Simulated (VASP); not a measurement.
# AlGa26As27 (a cell with a defect) in VASP: single point with PBE

Aim: the single point of AlGa26As27 (a cell with a defect) with PBE.

Everything below comes from runs of VASP 6.6.1. Logs are shortened: lines on timing, memory, paths and dates and some standing lists are left out, and cuts for length are marked.

### 1 The cell of the first run

The cell holds a defect, 54 atoms: a = 11.993 Å, b = 11.993 Å, c = 11.993 Å, α = 60.00°, β = 60.00°, γ = 60.00°.

### 2 Single point, PBE, collinear spin, zero start

INCAR

```
PREC = Accurate
ENCUT = 520
EDIFF = 1E-6
ISMEAR = 0
SIGMA = 0.05
LREAL = Auto
LASPH = True
NELM = 150
ALGO = Normal
ISIF = 2
LWAVE = False
LCHARG = False
ISPIN = 2
MAGMOM = 0 0 0 0 0 0 0 0 0 0 0 0 0 0 0 0 0 0 0 0 0 0 0 0 0 0 0 0 0 0 0 0 0 0 0 0 0 0 0 0 0 0 0 0 0 0 0 0 0 0 0 0 0 0
LORBIT = 11
GGA = PE
NBANDS = 275
```

KPOINTS

```
Automatic mesh
0
Gamma
  1 1 1
```

POSCAR

```
AlGa26As27
1.0
    0.0000000000      8.4805500000      8.4805500000
    8.4805500000      0.0000000000      8.4805500000
    8.4805500000      8.4805500000      0.0000000000
Al Ga As
1 26 27
Direct
    0.0000201715      0.0000839380     -0.0002456870
    0.0000665321      0.0001477525      0.3329298846
    0.0001169603      0.0001048845      0.6665140096
    0.0000732305      0.3332174468     -0.0001244293
    0.0001553236      0.3333540580      0.3330987542
    0.0001458372      0.3332032259      0.6665254508
    0.0000519674      0.6668109972     -0.0000927946
    0.0000642923      0.6667993443      0.3329418948
    0.0000199501      0.6667556425      0.6664623338
    0.3331439826      0.0001320521     -0.0001625054
    0.3333270860      0.0001767535      0.3331013721
    0.3332180145      0.0000939160      0.6665508196
    0.3333094215      0.3333091508     -0.0000224181
    0.3333310394      0.3333131874      0.3331265257
    0.3333931356      0.3334432325      0.6664614624
    0.3331573190      0.6667494224     -0.0001147714
    0.3333349466      0.6667222509      0.3331794181
    0.3333750717      0.6666813827      0.6664815940
    0.6667611618      0.0000685670     -0.0001271742
    0.6667975423      0.0000292843      0.3329810225
    0.6667313673      0.0000596397      0.6664477726
    0.6667675838      0.3331343867     -0.0001190587
    0.6666265068      0.3334370951      0.3331718696
    0.6666802025      0.3333998815      0.6664448821
    0.6666270059      0.6666869129     -0.0001681933
    0.6666259207      0.6666726944      0.3331798133
    0.6667003167      0.6666459754      0.6665273109
    0.0830251545      0.0831082087      0.0828058520
    0.0832053393      0.0832343525      0.4166123845
    0.0831013153      0.0830825786      0.7506768377
    0.0831846600      0.4169041177      0.0829836965
    0.0832121679      0.4168926944      0.4166237986
    0.0833743950      0.4166991579      0.7498375494
    0.0830391667      0.7510075772      0.0828257606
    0.0833230479      0.7501156833      0.4164031820
    0.0833578185      0.7500739551      0.7498660491
    0.4168524292      0.0831895728      0.0829797464
    0.4168931512      0.0831866604      0.4166481961
    0.4166694582      0.0834186172      0.7498065546
    0.4168613942      0.4168438998      0.0830070844
    0.4166396652      0.4167284362      0.4164719874
    0.4166862075      0.4166916343      0.7499041723
    0.4165675246      0.7500898470      0.0831647042
    0.4166358885      0.7501061667      0.4164866859
    0.4166427617      0.7500527058      0.7498581167
    0.7509427695      0.0830169383      0.0828568833
    0.7500399829      0.0834123628      0.4163945356
    0.7500768615      0.0833781509      0.7498329542
    0.7500339767      0.4166349362      0.0831532499
    0.7500825070      0.4166867862      0.4164569864
    0.7501006297      0.4165997590      0.7498471074
    0.7500179041      0.7500358530      0.0831619390
    0.7500367037      0.7500004248      0.4164596930
    0.7500127464      0.7500476171      0.7498195559
```

Potentials or basis: VASP PAW PBE potentials, release 64 (Al, Ga_d, As).

On the command line:

```sh
> cat potpaw_PBE.64/Al/POTCAR potpaw_PBE.64/Ga_d/POTCAR potpaw_PBE.64/As/POTCAR > POTCAR
> mpirun -np 1 vasp_gam > vasp.out
```

OUTCAR:

```text
PREC = Accurate
   ENCUT = 520
   EDIFF = 1E-6
   ISMEAR = 0
   LREAL = Auto
   LASPH = True
   NELM = 150
   ISIF = 2
   ISPIN = 2
   LORBIT = 11
   GGA = PE

 ion  position               nearest neighbor table
   1  0.000  0.000  1.000-  34 2.44  46 2.44  30 2.44  28 2.44
   2  0.000  0.000  0.333-  29 2.45  47 2.45  35 2.45  28 2.45
   3  0.000  0.000  0.667-  29 2.45  36 2.45  48 2.45  30 2.45
   4  0.000  0.333  1.000-  31 2.45  33 2.45  49 2.45  28 2.45
   5  0.000  0.333  0.333-  50 2.45  31 2.45  29 2.45  32 2.45
   6  0.000  0.333  0.667-  32 2.45  33 2.45  51 2.45  30 2.45
[... 46 lines left out ...]
  53  0.750  0.750  0.416-  26 2.45   8 2.45  20 2.45  27 2.45
  54  0.750  0.750  0.750-  27 2.45   9 2.45  21 2.45  25 2.45

  LATTYP: Found a face centered cubic cell.
 ALAT       =    16.9611000000

  Lattice vectors:

 A1 = (   0.0000000000,   8.4805500000,   8.4805500000)
 A2 = (   8.4805500000,   0.0000000000,   8.4805500000)
 A3 = (   8.4805500000,   8.4805500000,   0.0000000000)

Analysis of symmetry for initial positions (statically):
=====================================================================
 Subroutine PRICEL returns:
 Original cell was already a primitive cell.

 Routine SETGRP: Setting up the symmetry group for a
 face centered cubic supercell.

 Subroutine GETGRP returns: Found  1 space group operations
 (whereof  1 operations were pure point group operations)
 out of a pool of 48 trial point group operations.

The static configuration has the point symmetry C_1 .

Analysis of symmetry for dynamics (positions and initial velocities):
=====================================================================
 Subroutine PRICEL returns:
 Original cell was already a primitive cell.

 Routine SETGRP: Setting up the symmetry group for a
 face centered cubic supercell.

 Subroutine GETGRP returns: Found  1 space group operations
 (whereof  1 operations were pure point group operations)
 out of a pool of 48 trial point group operations.

The dynamic configuration has the point symmetry C_1 .

Analysis of structural, dynamic, and magnetic symmetry:
=====================================================================
 Subroutine PRICEL returns:
 Original cell was already a primitive cell.

 Routine SETGRP: Setting up the symmetry group for a
 face centered cubic supercell.

 Subroutine GETGRP returns: Found  1 space group operations
 (whereof  1 operations were pure point group operations)
 out of a pool of 48 trial point group operations.

The overall configuration has the point symmetry C_1 .

 Subroutine INISYM returns: Found  1 space group operations
 (whereof  1 operations are pure point group operations),
 and found     1 'primitive' translations

----------------------------------------------------------------------------------------

                                     Primitive cell

  volume of cell :    1219.8377

  direct lattice vectors                    reciprocal lattice vectors
     0.000000000  8.480550000  8.480550000    -0.058958440  0.058958440  0.058958440
     8.480550000  0.000000000  8.480550000     0.058958440 -0.058958440  0.058958440
     8.480550000  8.480550000  0.000000000     0.058958440  0.058958440 -0.058958440

  length of vectors
    11.993308826 11.993308826 11.993308826     0.102119014  0.102119014  0.102119014

  position of ions in fractional coordinates (direct lattice)
     0.000020171  0.000083938  0.999754313
     0.000066532  0.000147752  0.332929885
     0.000116960  0.000104884  0.666514010
     0.000073230  0.333217447  0.999875571
     0.000155324  0.333354058  0.333098754
     0.000145837  0.333203226  0.666525451
[... 46 lines left out ...]
     0.750036704  0.750000425  0.416459693
     0.750012746  0.750047617  0.749819556

  ion indices of the primitive-cell ions
   primitive index   ion index
                 1           1
                 2           2
                 3           3
                 4           4
                 5           5
                 6           6
[... 46 lines left out ...]
                53          53
                54          54

----------------------------------------------------------------------------------------

 KPOINTS: Automatic mesh

Automatic generation of k-mesh.
 Grid dimensions read from file:
 generate k-points for:    1    1    1

 Generating k-lattice:

  Cartesian coordinates                     Fractional coordinates (reciprocal lattice)
    -0.058958440  0.058958440  0.058958440     1.000000000  0.000000000  0.000000000
     0.058958440 -0.058958440  0.058958440     0.000000000  1.000000000  0.000000000
     0.058958440  0.058958440 -0.058958440     0.000000000  0.000000000  1.000000000

  Length of vectors
     0.102119014  0.102119014  0.102119014

  Shift w.r.t. Gamma in fractional coordinates (k-lattice)
     0.000000000  0.000000000  0.000000000

 Subroutine IBZKPT returns following result:
 ===========================================

 Found      1 irreducible k-points:

 Following reciprocal coordinates:
            Coordinates               Weight
  0.000000  0.000000  0.000000      1.000000
   k-points           NKPTS =      1   k-points in BZ     NKDIM =      1   number of bands    NBANDS=    275
   number of dos      NEDOS =    301   number of ions     NIONS =     54
   total plane-waves  NPLWV = 729000
   dimension x,y,z NGX =    90 NGY =   90 NGZ =   90
   dimension x,y,z NGXF=   180 NGYF=  180 NGZF=  180
   ions per type =               1  26  27
   NGX,Y,Z   is equivalent  to a cutoff of  12.48, 12.48, 12.48 a.u.
   NGXF,Y,Z  is equivalent  to a cutoff of  24.95, 24.95, 24.95 a.u.
 SYSTEM =  unknown system
   PREC   = accura    normal or accurate (medium, high low for compatibility)
   ISTART =      0    job   : 0-new  1-cont  2-samecut
   ICHARG =      2    charge: 1-file 2-atom 10-const
   ISPIN  =      2    spin polarized calculation?
   LNONCOLLINEAR =      F non collinear calculations
   LSORBIT =      F    spin-orbit coupling
   LASPH  =      T    aspherical Exc in radial PAW
   ENCUT  =  520.0 eV  38.22 Ry    6.18 a.u.  22.30 22.30 22.30*2*pi/ulx,y,z
   NELM   =    150;   NELMIN=  2; NELMDL= -5     # of ELM steps
   EDIFF  = 0.1E-05   stopping-criterion for ELM
   LREAL  =      T    real-space projection
   EDIFFG = 0.1E-04   stopping-criterion for IOM
   NSW    =      0    number of steps for IOM
   IBRION =     -1    ionic relax: 0-MD 1-quasi-New 2-CG
   NFREE  =      0    steps in history (QN), initial steepest desc. (CG)
   ISIF   =      2    stress and relaxation
   ISYM   =      2    0-nonsym 1-usesym 2-fastsym
   POTIM  = 0.5000    time-step for ionic-motion
   TEBEG  =    0.0;   TEEND  =   0.0 temperature during run
   PSTRESS=    0.0 pullay stress
   NELECT =     476.0000    total number of electrons
   NUPDOWN=      -1.0000    fix difference up-down
   EMIN   =  10.00;   EMAX   =-10.00  energy-range for DOS
   EFERMI =   0.00;   METHOD = LEGACY
   ISMEAR =     0;   SIGMA  =   0.05  broadening in eV -4-tet -1-fermi 0-gaus
   EFERMI_NEDOS =   21; number of points for ismear=-14 and -15
   IALGO  =     38    algorithm
   IMIX   =      4    mixing-type and parameters
     AMIX     =   0.40;   BMIX     =  1.00
     AMIX_MAG =   1.60;   BMIX_MAG =  1.00
  volume/ion in A,a.u.               =      22.59       152.44
  Fermi-wavevector in a.u.,A,eV,Ry     =   1.196308  2.260695 19.472028  1.431154
  Thomas-Fermi vector in A             =   2.332252
   LORBIT       =     11    0 simple, 1 ext, 2 COOP (PROOUT), +10 PAW based schemes
   GGA     = PE    functional components
   LHFCALC =     F    Hartree Fock is set to
   AEXX    =    0.0000 exact exchange contribution
   IVDW    =     0    specifies the selected vdW correction
   LEPSILON=     F    determine dielectric tensor
   LRPA    =     F    only Hartree local field effects (RPA)
 spin polarized calculation
 Gauss-broadening in eV      SIGMA  =   0.05
  energy-cutoff  :      520.00
  volume of cell :     1219.84
 maximum number of plane-waves:     16372
 NGX is ok and might be reduce to    90

 number of electron     475.9999871 magnetization       0.0000000

 number of electron     475.9999871 magnetization      -0.0000000

 Free energy of the ion-electron system (eV)
  ---------------------------------------------------
  ext. energy  EPLUGINS =         0.00000000
  ---------------------------------------------------
  free energy    TOTEN  =      -208.31618786 eV

  energy without entropy =     -208.31618786  energy(sigma->0) =     -208.31618786

 E-fermi :   4.3395     XC(G=0):  -9.4958

 val. band max:        4.0543243849   @ k =   0.0000   0.0000   0.0000
 cond. band min:       4.5971953818   @ k =   0.0000   0.0000   0.0000
 fundamental gap:      0.5428709969
 Fermi energy:         4.3394550009

 spin component 1

 k-point     1 :       0.0000    0.0000    0.0000
  band No.  band energies     occupation
      1     -10.9569      1.00000
      2     -10.9568      1.00000
      3     -10.9566      1.00000
      4     -10.9566      1.00000
      5     -10.9565      1.00000
      6     -10.9562      1.00000
[... 242 lines left out ...]
    249       5.5679      0.00000
    250       5.5679      0.00000
 Fermi energy:         4.3394550009

 spin component 2

 k-point     1 :       0.0000    0.0000    0.0000
  band No.  band energies     occupation
      1     -10.9569      1.00000
      2     -10.9568      1.00000
      3     -10.9566      1.00000
      4     -10.9566      1.00000
      5     -10.9565      1.00000
      6     -10.9562      1.00000
[... 242 lines left out ...]
    249       5.5679      0.00000
    250       5.5679      0.00000
 [bands above 250 left out]

------------------------ aborting loop because EDIFF is reached ----------------------------------------

  FORCE on cell =-STRESS in cart. coord.  units (eV):
  Direction    XX          YY          ZZ          XY          YZ          ZX
  --------------------------------------------------------------------------------------
  -------------------------------------------------------------------------------------
  Total       35.7546658     35.7605664     35.7534352      0.0084368     -0.0039740     -0.0021338
  in kB       46.9614235     46.9691735     46.9598071      0.0110812     -0.0052197     -0.0028026
  external PRESSURE =      46.9634680 kB  Pullay stress =       0.0000000 kB

 VOLUME and BASIS-vectors are now :
 -----------------------------------------------------------------------------
  energy-cutoff  :      520.00
  volume of cell :     1219.84
      direct lattice vectors                 reciprocal lattice vectors
     0.000000000  8.480550000  8.480550000    -0.058958440  0.058958440  0.058958440
     8.480550000  0.000000000  8.480550000     0.058958440 -0.058958440  0.058958440
     8.480550000  8.480550000  0.000000000     0.058958440  0.058958440 -0.058958440

 POSITION                                       TOTAL-FORCE (eV/Angst)
 -----------------------------------------------------------------------------------
      8.47918      8.47864      0.00088         0.000426      0.000749     -0.000204
      2.82468      2.82399      0.00182        -0.002085     -0.002125      0.000833
      5.65329      5.65340      0.00188        -0.000051     -0.000948     -0.001427
     11.30536      8.48012      2.82649         0.000245     -0.002523      0.000849
      5.65189      2.82618      2.82834        -0.000242     -0.000817     -0.000613
      8.47825      5.65374      2.82698         0.001349     -0.001460     -0.000463
[... 46 lines left out ...]
      9.89222      9.89253     12.72114         0.003887      0.002372     -0.000314
     12.71970     12.71940     12.72134         0.001788      0.002222     -0.000975
 -----------------------------------------------------------------------------------
    total drift:                                0.034588      0.041692     -0.010551

  FREE ENERGIE OF THE ION-ELECTRON SYSTEM (eV)
  ---------------------------------------------------
  free  energy   TOTEN  =      -208.3161878565 eV

  energy  without entropy=     -208.3161878565  energy(sigma->0) =     -208.31618786

 total charge

# of ion       s       p       d       tot
------------------------------------------
    1        0.384   0.390   0.000   0.774
    2        0.836   0.832  10.000  11.668
    3        0.836   0.832  10.000  11.668
    4        0.836   0.832  10.000  11.668
    5        0.836   0.833  10.000  11.668
    6        0.836   0.832  10.000  11.668
[... 46 lines left out ...]
   53        1.172   1.671   0.028   2.871
   54        1.172   1.671   0.028   2.871
--------------------------------------------------
tot         53.757  67.243 260.749 381.749

 magnetization (x)

# of ion       s       p       d       tot
------------------------------------------
    1        0.000   0.000   0.000   0.000
    2       -0.000  -0.000  -0.000  -0.000
    3       -0.000   0.000   0.000   0.000
    4       -0.000   0.000   0.000   0.000
    5       -0.000  -0.000  -0.000  -0.000
    6       -0.000   0.000   0.000   0.000
[... 46 lines left out ...]
   53       -0.000   0.000  -0.000  -0.000
   54       -0.000  -0.000  -0.000  -0.000
--------------------------------------------------
tot         -0.000  -0.000   0.000  -0.000
```

Wall time 36 min (1 thread of AMD EPYC (Zen 3), shared host); peak memory 1.8 GiB.

Results:

| Property | Result |
| --- | --- |
| Free energy | -208.3162 eV |
| Pressure | 4.7 GPa |
| Largest force | 0.017 eV/Å |
| Net moment | 0.00 μB per cell |
| Valence electrons inside the program's atomic spheres | Al 0.77; Ga 11.67; As 2.89, 2.87 (each value once) |

Forces in eV/Å, atoms in the order of the input:
```
Al   0.000  0.001  0.000
Ga  -0.002 -0.002  0.001
Ga   0.000 -0.001 -0.001
Ga   0.000 -0.003  0.001
Ga   0.000 -0.001 -0.001
Ga   0.001 -0.001  0.000
Ga  -0.002 -0.003 -0.001
Ga  -0.001 -0.001  0.001
Ga   0.000  0.000  0.000
Ga  -0.002  0.001  0.001
Ga  -0.001  0.000 -0.001
Ga  -0.001  0.000  0.000
Ga  -0.001 -0.001  0.001
Ga   0.000  0.000  0.001
Ga  -0.001 -0.001  0.000
Ga   0.000  0.000  0.002
Ga  -0.001  0.000  0.000
Ga  -0.001 -0.001  0.000
Ga  -0.002 -0.001 -0.001
Ga  -0.001 -0.001  0.001
Ga   0.000 -0.001 -0.001
Ga   0.001 -0.001  0.002
Ga  -0.001  0.000  0.000
Ga   0.000  0.000  0.000
Ga   0.000  0.000  0.002
Ga   0.000  0.000  0.000
Ga   0.000 -0.002  0.001
As  -0.010 -0.010 -0.007
As   0.001  0.001  0.003
As   0.008  0.007 -0.007
As  -0.002 -0.002  0.001
As  -0.005  0.003 -0.002
As   0.001  0.001 -0.001
As   0.007 -0.011  0.010
As   0.001  0.002 -0.001
As   0.000  0.001 -0.001
As  -0.002 -0.001  0.001
As   0.003 -0.006 -0.001
As   0.002  0.003 -0.002
As  -0.002 -0.002  0.002
As   0.002  0.003  0.000
As   0.000  0.001 -0.001
As   0.000  0.005  0.001
As   0.001  0.003 -0.001
As   0.000  0.002  0.000
As  -0.012  0.007  0.009
As   0.001  0.002 -0.002
As   0.001  0.000 -0.002
As   0.004  0.002  0.000
As   0.003  0.001 -0.002
As   0.003  0.000 -0.001
As   0.002  0.002 -0.001
As   0.004  0.002  0.000
As   0.002  0.002 -0.001
```

Caveat: the k points lie up to 0.64 Å⁻¹ apart.
